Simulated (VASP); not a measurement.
Cu: single point with PBE

Cu:

```
Cu
1.0
     0.00000    1.80750    1.80750
     1.80750    0.00000    1.80750
     1.80750    1.80750    0.00000
Cu
1
Cartesian
  0.0000 0.0000 0.0000
```

- Program: VASP 6.6.1
- Task: single point
- Functional: PBE
- Potentials or basis: VASP PAW PBE potentials, release 64 (Cu)
- Cutoff: 600 eV
- k mesh: 10 × 10 × 10
- Occupations: fermi-dirac, width 0.1 eV
- Spin: no spin polarisation

The pressure is 2.5 GPa and the band gap on the k mesh is zero (an odd number of electrons rules out a gap without spin polarisation).

Levels at points of the mesh, in eV from the Fermi level:
```
           k point  band 2  band 3  band 4  band 5  band 6  band 7  band 8  band 9  band 10  band 11
(0.00, 0.00, 0.00)   -2.96   -2.96   -2.96   -2.14   -2.14   22.67   25.31   25.31    25.31    27.80
(0.50, 0.00, 0.00)   -3.00   -3.00   -1.58   -1.58   -0.93    3.82   21.16   22.14    22.14    25.15
(0.50, 0.50, 0.00)   -4.36   -1.59   -1.43   -1.43    1.57    7.18   13.15   13.15    17.64    20.33
```

It took 12 s on 1 thread of Intel Xeon 8481C, on a shared host, peak memory 0.12 GiB.
